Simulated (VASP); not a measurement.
# SiF (P-3m1) in VASP: notebook

SiF is run at these levels: PBE; tasks: relaxation of shape and atoms at fixed volume, relaxation of cell and atoms.

Program: VASP 6.6.1. These are calculated values, not measurements. Logs are shortened: lines on timing, memory, paths and dates and some standing lists are left out, and cuts for length are marked.

## 1. The cell of the first run

The structure is trigonal, space group P-3m1 (No. 164). The conventional cell has a = 3.918 Å, b = 3.918 Å, c = 6.046 Å, α = 90.00°, β = 90.00°, γ = 120.00°. Si (site symmetry 3m) has 1 F at 1.61 Å within 2.1 Å. F (site symmetry 3m) has 1 Si at 1.61 Å within 2.1 Å.

## 2. Relaxation of shape and atoms at fixed volume, PBE (20.09 Å³/atom)

The input, INCAR:

```
ALGO = Normal
EDIFF = 1E-6
EDIFFG = -0.01
ENCUT = 600
GGA = PE
IBRION = 2
ISIF = 4
ISMEAR = 0
LASPH = T
LCHARG = F
LREAL = F
LWAVE = F
NELM = 100
NSW = 50
PREC = Accurate
SIGMA = 0.02
```

The input, KPOINTS:

```
k-points
0
Gamma
  12 12 6
```

The input, POSCAR:

```
SiF
1.0
    3.9175789252      0.0000000000      0.0000000000
   -1.9587894626      3.3927228706      0.0000000000
    0.0000000000      0.0000000000      6.0460651974
Si F
2 2
Direct
    0.6666666667      0.3333333333      0.9426700303
    0.3333333333      0.6666666667      0.0573299697
    0.6666666667      0.3333333333      0.6764196038
    0.3333333333      0.6666666667      0.3235803962
```

Potentials or basis: VASP PAW PBE potentials, release 64 (Si, F).

Launch:

```bash
$ cat potpaw_PBE.64/Si/POTCAR potpaw_PBE.64/F/POTCAR > POTCAR
$ mpirun -np 1 vasp_std > vasp.out
```

OUTCAR:

```text
EDIFF = 1E-6
   EDIFFG = -0.01
   ENCUT = 600
   GGA = PE
   IBRION = 2
   ISIF = 4
   ISMEAR = 0
   LASPH = T
   LREAL = F
   NELM = 100
   NSW = 50
   PREC = Accurate

 ion  position               nearest neighbor table
   1  0.667  0.333  0.943-   3 1.61   2 2.37   2 2.37   2 2.37
   2  0.333  0.667  0.057-   4 1.61   1 2.37   1 2.37   1 2.37
   3  0.667  0.333  0.676-   1 1.61
   4  0.333  0.667  0.324-   2 1.61

  LATTYP: Found a hexagonal cell.
 ALAT       =     3.9175789252
 C/A-ratio  =     1.5433167558

  Lattice vectors:

 A1 = (   3.9175789252,   0.0000000000,   0.0000000000)
 A2 = (  -1.9587894626,   3.3927228706,   0.0000000000)
 A3 = (   0.0000000000,   0.0000000000,   6.0460651974)

Analysis of symmetry for initial positions (statically):
=====================================================================
 Subroutine PRICEL returns:
 Original cell was already a primitive cell.

 Routine SETGRP: Setting up the symmetry group for a
 hexagonal supercell.

 Subroutine GETGRP returns: Found 12 space group operations
 (whereof 12 operations were pure point group operations)
 out of a pool of 24 trial point group operations.

The static configuration has the point symmetry D_3d.

Analysis of symmetry for dynamics (positions and initial velocities):
=====================================================================
 Subroutine PRICEL returns:
 Original cell was already a primitive cell.

 Routine SETGRP: Setting up the symmetry group for a
 hexagonal supercell.

 Subroutine GETGRP returns: Found 12 space group operations
 (whereof 12 operations were pure point group operations)
 out of a pool of 24 trial point group operations.

The dynamic configuration has the point symmetry D_3d.

 Subroutine INISYM returns: Found 12 space group operations
 (whereof 12 operations are pure point group operations),
 and found     1 'primitive' translations

----------------------------------------------------------------------------------------

                                     Primitive cell

  volume of cell :      80.3598

  direct lattice vectors                    reciprocal lattice vectors
     3.917578925  0.000000000  0.000000000     0.255259695  0.147374253  0.000000000
    -1.958789463  3.392722871  0.000000000     0.000000000  0.294748507  0.000000000
     0.000000000  0.000000000  6.046065197     0.000000000  0.000000000  0.165396827

  length of vectors
     3.917578925  3.917578925  6.046065197     0.294748507  0.294748507  0.165396827

  position of ions in fractional coordinates (direct lattice)
     0.666666667  0.333333333  0.942670030
     0.333333333  0.666666667  0.057329970
     0.666666667  0.333333333  0.676419604
     0.333333333  0.666666667  0.323580396

  ion indices of the primitive-cell ions
   primitive index   ion index
                 1           1
                 2           2
                 3           3
                 4           4

----------------------------------------------------------------------------------------

 KPOINTS: k-points

Automatic generation of k-mesh.
 Grid dimensions read from file:
 generate k-points for:   12   12    6

 Generating k-lattice:

  Cartesian coordinates                     Fractional coordinates (reciprocal lattice)
     0.021271641  0.012281188  0.000000000     0.083333333  0.000000000  0.000000000
     0.000000000  0.024562376  0.000000000     0.000000000  0.083333333  0.000000000
     0.000000000  0.000000000  0.027566138     0.000000000  0.000000000  0.166666667

  Length of vectors
     0.024562376  0.024562376  0.027566138

  Shift w.r.t. Gamma in fractional coordinates (k-lattice)
     0.000000000  0.000000000  0.000000000

 Subroutine IBZKPT returns following result:
 ===========================================

 Found    100 irreducible k-points:

 Following reciprocal coordinates:
            Coordinates               Weight
  0.000000  0.000000  0.000000      1.000000
  0.083333  0.000000  0.000000      6.000000
  0.166667  0.000000  0.000000      6.000000
  0.250000  0.000000  0.000000      6.000000
  0.333333 -0.000000  0.000000      6.000000
  0.416667  0.000000  0.000000      6.000000
[... 16 lines left out ...]
  0.166667  0.000000  0.166667      6.000000
  0.000000  0.166667  0.166667      6.000000
 [... further k-points ...]
   k-points           NKPTS =    100   k-points in BZ     NKDIM =    100   number of bands    NBANDS=     15
   number of dos      NEDOS =    301   number of ions     NIONS =      4
   total plane-waves  NPLWV =  49152
   dimension x,y,z NGX =    32 NGY =   32 NGZ =   48
   dimension x,y,z NGXF=    64 NGYF=   64 NGZF=   96
   ions per type =               2   2
   NGX,Y,Z   is equivalent  to a cutoff of  13.58, 13.58, 13.20 a.u.
   NGXF,Y,Z  is equivalent  to a cutoff of  27.16, 27.16, 26.40 a.u.
 SYSTEM =  unknown system
   PREC   = accura    normal or accurate (medium, high low for compatibility)
   ISTART =      0    job   : 0-new  1-cont  2-samecut
   ICHARG =      2    charge: 1-file 2-atom 10-const
   ISPIN  =      1    spin polarized calculation?
   LNONCOLLINEAR =      F non collinear calculations
   LSORBIT =      F    spin-orbit coupling
   LASPH  =      T    aspherical Exc in radial PAW
   ENCUT  =  600.0 eV  44.10 Ry    6.64 a.u.   7.82  7.82 12.08*2*pi/ulx,y,z
   NELM   =    100;   NELMIN=  2; NELMDL= -5     # of ELM steps
   EDIFF  = 0.1E-05   stopping-criterion for ELM
   LREAL  =      F    real-space projection
   EDIFFG = -.1E-01   stopping-criterion for IOM
   NSW    =     50    number of steps for IOM
   IBRION =      2    ionic relax: 0-MD 1-quasi-New 2-CG
   NFREE  =      1    steps in history (QN), initial steepest desc. (CG)
   ISIF   =      4    stress and relaxation
   ISYM   =      2    0-nonsym 1-usesym 2-fastsym
   POTIM  = 0.5000    time-step for ionic-motion
   TEBEG  =    0.0;   TEEND  =   0.0 temperature during run
   PSTRESS=    0.0 pullay stress
   NELECT =      22.0000    total number of electrons
   NUPDOWN=      -1.0000    fix difference up-down
   EMIN   =  10.00;   EMAX   =-10.00  energy-range for DOS
   EFERMI =   0.00;   METHOD = LEGACY
   ISMEAR =     0;   SIGMA  =   0.02  broadening in eV -4-tet -1-fermi 0-gaus
   EFERMI_NEDOS =   21; number of points for ismear=-14 and -15
   IALGO  =     38    algorithm
   IMIX   =      4    mixing-type and parameters
     AMIX     =   0.40;   BMIX     =  1.00
     AMIX_MAG =   1.60;   BMIX_MAG =  1.00
  volume/ion in A,a.u.               =      20.09       135.57
  Fermi-wavevector in a.u.,A,eV,Ry     =   1.063007  2.008792 15.374360  1.129984
  Thomas-Fermi vector in A             =   2.198477
   LORBIT       =      0    0 simple, 1 ext, 2 COOP (PROOUT), +10 PAW based schemes
   GGA     = PE    functional components
   LHFCALC =     F    Hartree Fock is set to
   AEXX    =    0.0000 exact exchange contribution
   IVDW    =     0    specifies the selected vdW correction
   LEPSILON=     F    determine dielectric tensor
   LRPA    =     F    only Hartree local field effects (RPA)
 conjugate gradient relaxation of ions
 non-spin polarized calculation
 Gauss-broadening in eV      SIGMA  =   0.02
  energy-cutoff  :      600.00
  volume of cell :       80.36
 maximum number of plane-waves:      2718
   NGX = 15   NGY = 15   NGZ = 25

--------------------------------------- Ionic step        1  -------------------------------------------

 number of electron      22.0000009 magnetization

 Free energy of the ion-electron system (eV)
  ---------------------------------------------------
  ext. energy  EPLUGINS =         0.00000000
  ---------------------------------------------------
  free energy    TOTEN  =       -21.20055297 eV

  energy without entropy =      -21.20055297  energy(sigma->0) =      -21.20055297

------------------------ aborting loop because EDIFF is reached ----------------------------------------

  FORCE on cell =-STRESS in cart. coord.  units (eV):
  Direction    XX          YY          ZZ          XY          YZ          ZX
  --------------------------------------------------------------------------------------
  -------------------------------------------------------------------------------------
  Total        0.8178457      0.8178457      2.6815587      0.0000000      0.0000000      0.0000000
  in kB       16.3058326     16.3058326     53.4636888      0.0000000      0.0000000      0.0000000
  external PRESSURE =      28.6917846 kB  Pullay stress =       0.0000000 kB
[... 95 lines left out ...]
  FREE ENERGIE OF THE ION-ELECTRON SYSTEM (eV)
  ---------------------------------------------------
  free  energy   TOTEN  =       -21.2131739884 eV

  energy  without entropy=      -21.2131739884  energy(sigma->0) =      -21.21317399

[... ionic steps 4 to 8 ...]

--------------------------------------- Ionic step        9  -------------------------------------------

 number of electron      21.9999990 magnetization

------------------------ aborting loop because EDIFF is reached ----------------------------------------
[... 71 lines left out ...]
--------------------------------------- Ionic step       11  -------------------------------------------

 number of electron      21.9999993 magnetization

 Free energy of the ion-electron system (eV)
  ---------------------------------------------------
  ext. energy  EPLUGINS =         0.00000000
  ---------------------------------------------------
  free energy    TOTEN  =       -21.22654227 eV

  energy without entropy =      -21.22654227  energy(sigma->0) =      -21.22654227

 E-fermi :   1.5475     XC(G=0):  -7.7742

 val. band max:        1.3656155190   @ k =   0.0000   0.0000   0.5000
 cond. band min:       1.8873479398   @ k =   0.0000   0.0000   0.5000
 fundamental gap:      0.5217324208
 Fermi energy:         1.5475345118

 k-point     1 :       0.0000    0.0000    0.0000
  band No.  band energies     occupation
      1     -23.0374      2.00000
      2     -22.9087      2.00000
      3      -8.8649      2.00000
      4      -5.5994      2.00000
      5      -4.5725      2.00000
      6      -3.7945      2.00000
      7      -3.7945      2.00000
      8      -3.4620      2.00000
      9      -3.4620      2.00000
     10       1.3550      2.00000
     11       1.3550      2.00000
     12       2.2793      0.00000
     13       5.0990      0.00000
     14       5.0990      0.00000
[... 401 lines left out ...]
      2     -22.9166      2.00000
      3      -8.6141      2.00000
      4      -5.7529      2.00000
      5      -4.4921      2.00000
      6      -3.9383      2.00000
      7      -3.8342      2.00000
      8      -3.4867      2.00000
      9      -3.4408      2.00000
     10      -0.1651      2.00000
     11       0.9657      2.00000
     12       2.8602      0.00000
     13       4.6364      0.00000
     14       6.1044      0.00000
     15       6.5929      0.00000

 [... further k-points ...]
[... 5 lines left out ...]
  --------------------------------------------------------------------------------------
  -------------------------------------------------------------------------------------
  Total        0.1736974      0.1736974      0.1835649      0.0000000      0.0000000      0.0000000
  in kB        3.4630998      3.4630998      3.6598338      0.0000000      0.0000000      0.0000000
  external PRESSURE =       3.5286778 kB  Pullay stress =       0.0000000 kB
[... 19 lines left out ...]
  FREE ENERGIE OF THE ION-ELECTRON SYSTEM (eV)
  ---------------------------------------------------
  free  energy   TOTEN  =       -21.2265422687 eV

  energy  without entropy=      -21.2265422687  energy(sigma->0) =      -21.22654227

 reached required accuracy - stopping structural energy minimisation
```

Run time: 6.6 min. Hardware: 1 thread of AMD EPYC 9R45 (Zen 5), shared host; peak memory 0.26 GiB.

Results:

* Free energy: -21.2265 eV
* Energy gained by relaxing: 6.5 meV/atom
* Ionic steps: 11
* Pressure after relaxing: 0.4 GPa
* Largest force after relaxing: 0.010 eV/Å
* Band gap on the k mesh: 0.52 eV

Forces on the atoms (eV/Å):
```
Si   0.000  0.000 -0.007
Si   0.000  0.000  0.007
F    0.000  0.000 -0.010
F    0.000  0.000  0.010
```

Step by step:
```csv
step,energy change (eV),largest force (eV/Å),pressure (GPa),volume (Å³)
1,0.0000,0.7698,2.87,80.36
2,0.1082,1.8404,-1.16,80.36
3,-0.0126,0.1559,1.69,80.36
4,-0.0126,0.1420,1.75,80.36
5,-0.0159,0.1136,1.52,80.36
6,-0.0202,0.1064,0.84,80.36
7,-0.0233,0.0470,0.67,80.36
8,-0.0259,0.0607,0.29,80.36
9,-0.0220,0.3466,0.82,80.36
10,-0.0260,0.0108,0.36,80.36
11,-0.0260,0.0097,0.35,80.36
```

Final structure:
```
Si F
1.0
     3.95894    0.00000    0.00000
    -1.97947    3.42854    0.00000
     0.00000    0.00000    5.92038
Si F
2 2
Direct
  0.66667 0.33333 0.94152
  0.33333 0.66667 0.05848
  0.66667 0.33333 0.66575
  0.33333 0.66667 0.33425
```

Levels at points of the mesh, in eV from the valence-band top:
| k point | band 9 | band 10 | band 11 | band 12 | band 13 | band 14 |
| --- | --- | --- | --- | --- | --- | --- |
| (0.00, 0.00, 0.00) | -4.83 | -0.01 | -0.01 | 0.91 | 3.73 | 3.73 |
| (0.50, 0.00, 0.00) | -4.40 | -3.79 | -1.14 | 1.71 | 4.10 | 4.77 |
| (0.00, 0.00, 0.50) | -4.98 | 0.00 | 0.00 | 0.52 | 3.62 | 3.70 |
| (0.50, 0.00, 0.50) | -4.81 | -3.93 | -1.08 | 1.71 | 3.80 | 4.66 |

(Continued in part 2 of 2.)
